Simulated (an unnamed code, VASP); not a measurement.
## One calculation of Zr3N2, two programs

```
Zr N
1.0
     2.93944    1.69709    5.19367
    -2.93944    1.69709    5.19367
     0.00000   -3.39418    5.19367
Zr N
6 4
Direct
  0.42499 0.07501 0.75000
  0.07501 0.75000 0.42499
  0.75000 0.42499 0.07501
  0.25000 0.57501 0.92499
  0.92499 0.25000 0.57501
  0.57501 0.92499 0.25000
  0.33867 0.33867 0.33867
  0.16133 0.16133 0.16133
  0.83867 0.83867 0.83867
  0.66133 0.66133 0.66133
```

Change from the starting cell: strain +0.050 along x and y, +0.000 along z, atoms carried along.

Alike in both runs: task single point; functional PBEsol; k mesh 12 × 12 × 12; occupations gaussian, width 0.15 eV; no spin polarisation.

|  | VASP | unnamed code |
| --- | --- | --- |
| version | VASP 6.6.1 | unnamed code |
| potentials or method | VASP PAW PBE potentials, release 64 (Zr_sv, N) | scalar-relativistic, plane waves, PAW |
| plane-wave cutoff (eV) | 520 | 420 |
| valence electrons in the cell | 92 | 92 |

```csv
,VASP,unnamed code,unnamed code less VASP
gap on the k mesh at the Fermi level (eV),none,none,-
pressure (GPa),-16.8,-17.0,-0.21
"traceless stress, the component that is largest in VASP (GPa)",7.64,7.65,+0.010
rms of the force components (eV/Å),0.135,0.137,+0.0024
```

VASP's potentials were made for PBE, not for PBEsol. Atom by atom the forces differ by 0.003 eV/Å (rms over components). A gap of «none» marks a metal or a gap that the smearing closes.

Cost of the runs:

- unnamed code: 50 s of wall time on 2 threads of an Arm Neoverse V2, started by `dft run input.yaml --threads 2 --pin off --max-ram 5120MiB --backend cpu --events-out ev --progress --plain --runs-dir out`.

Each run was timed once on a host shared with other jobs, which can slow it. A time includes anything else that the run computed. The unnamed code was a development build.
